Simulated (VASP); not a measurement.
Here is a VASP 6.6.1 calculation.

INCAR

```
PREC = Accurate ; ENCUT = 600
EDIFF = 1E-6 ; ISMEAR = -1
SIGMA = 0.1 ; LREAL = F
LASPH = T ; NELM = 200
ALGO = Normal ; ISIF = 2
LWAVE = F ; LCHARG = T
ISPIN = 2 ; MAGMOM = 3.9
LORBIT = 11 ; LMAXMIX = 6
GGA = PS ; LELF = T
LVHAR = T ; NBANDS = 17
GGA_COMPAT = F
```

KPOINTS

```
Automatic mesh
0
Gamma
  7 7 7
```

The input POSCAR:

```
Nd
1.0
   -1.8794522560      1.8794522560      1.8794522560
    1.8794522560     -1.8794522560      1.8794522560
    1.8794522560      1.8794522560     -1.8794522560
Nd
1
Direct
   -0.0154844321     -0.0060160276     -0.0020145611
```

Potentials or basis: VASP PAW PBE potentials, release 64 (Nd).

Run with:

```bash
$ cat potpaw_PBE.64/Nd/POTCAR > POTCAR
$ mpirun -np 1 vasp_std > vasp.out
```

Task: What does it give for the net moment?

Result: 4.09 μB per cell.

Task: Estimate the pressure.

Result: 0.9 GPa.

Task: Predict the site moments.

Result: Nd +3.36 μB.

Caveat: the magnetic or orbital state may not be the lowest; the PAW data sets were made with another functional, which shifts forces and pressure a little. The state reached can hang on the start; a lower one may exist.

Run time: the PBEsol single point behind this took 52 s of wall time on one MPI rank of Intel Xeon 8481C. The host was shared, so the time is rough.
